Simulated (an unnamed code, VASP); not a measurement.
**AlGaN2: VASP beside the unnamed code**

```xyz
4
Lattice="3.1678 0.0000 0.0000 0.0000 3.1678 0.0000 0.0000 0.0000 4.0703" Properties=species:S:1:pos:R:3 pbc="T T T"
Al    1.5839    1.5839    2.0351
Ga    0.0000    0.0000    0.0000
N     1.5839    0.0000    3.0050
N     0.0000    1.5839    1.0652
```

Alike in both runs: functional LDA; k mesh 8 × 8 × 6; occupations gaussian, width 0.05 eV; no spin polarisation.

The unnamed code relaxed the structure, and its values are those at the end. VASP's run is a single point on that final structure, the one shown.

```csv
,VASP,unnamed code
version,VASP 6.6.1,unnamed code
potentials or method,"VASP PAW LDA potentials, release 64 (Al, Ga_d, N_h)","scalar-relativistic, plane waves, PAW"
plane-wave cutoff (eV),1330,520
valence electrons in the cell,26,26
```

```tsv
	VASP	unnamed code	unnamed code less VASP
gap on the k mesh at the Fermi level (eV)	3.35	3.36	+0.013
least direct gap on the mesh (eV)	3.35	3.36	+0.013
pressure (GPa)	9.1	8.2	-0.94
rms of the force components (eV/Å)	0.012	0.000	-0.0121
```

The unnamed code warns that its potentials were made for another functional, while VASP's fit it. LDA's correlation is that of Perdew and Zunger in VASP and of Perdew and Wang (1992) in the unnamed code. The unnamed code's warnings: stress scf threshold loose.

How long it took:

|  | VASP | unnamed code |
| --- | --- | --- |
| wall time | not given | 13 s |
| run on | 1 core | 1 thread |
| processor | Intel Xeon Platinum 8488C (Sapphire Rapids) | AMD EPYC 7R43 (Zen 3) |
| launch command | `mpirun -np 1 vasp_std > vasp.out` | `dft run input.yaml --threads 1 --pin off --max-ram 2048MiB --backend cpu --events-out ev --progress --plain --runs-dir out` |

Each run was timed once on a shared host, so it is rough. The unnamed code's time covers its whole relaxation, of 4 steps. The unnamed code was a development build. These times show the scale of the cost.
